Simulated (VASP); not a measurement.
A run of VASP 6.6.1 is set up as follows.

File INCAR:

```
SYSTEM = SnO2
PREC = Accurate
ENCUT = 600
EDIFF = 1E-6
ISMEAR = 0
SIGMA = 0.01
LREAL = .FALSE.
LASPH = .TRUE.
NELM = 120
ALGO = Normal
ISIF = 2
LWAVE = .FALSE.
LCHARG = .FALSE.
GGA = B5
ALDAX = 1.0
AGGAX = 1.0
AGGAC = 1.0
ALDAC = 0.0
NBANDS = 35
GGA_COMPAT = .FALSE.
```

The input KPOINTS:

```
regular mesh
0
G
  8 8 3
  0 0 0
```

File POSCAR:

```
SnO2
1.0
    3.2305800000      0.0000000000      0.0000000000
   -1.6152900000      2.7977643490      0.0000000000
    0.0000000000      0.0000000000     10.7905600000
Sn O
2 4
Direct
    0.0000000000      0.0000000000      0.5000000000
    0.0000000000      0.0000000000      0.0000000000
    0.6666666667      0.3333333333      0.4058600000
    0.3333333333      0.6666666667      0.5941400000
    0.3333333333      0.6666666667      0.9058600000
    0.6666666667      0.3333333333      0.0941400000
```

Potentials or basis: VASP PAW PBE potentials, release 64 (Sn_d, O).

The run is started by

```console
$ cat potpaw_PBE.64/Sn_d/POTCAR potpaw_PBE.64/O/POTCAR > POTCAR
$ mpirun -np 1 vasp_std > vasp.out
```

Task: Predict the band gap on the k mesh.

Result: 2.07 eV (least direct gap 2.46 eV).

Task: What does it give for the largest force?

Result: 0.139 eV/Å.

Task: What does it give for the pressure?

Result: 4.0 GPa.

Stress tensor (GPa, compression positive):
```
5.00 0.00 0.00
0.00 5.00 0.00
0.00 0.00 1.89
```

Caveat: the cell stands under pressure; the PAW data sets were made with another functional, which shifts forces and pressure a little; spin-orbit coupling is left out, which moves the levels of the heavy elements. A k mesh can miss the band edges.

Run time: the BLYP single point behind this (6 atoms in its input) needed 3.2 min (wall time) on one MPI rank of Intel Xeon 8259CL. The host was shared with other jobs.
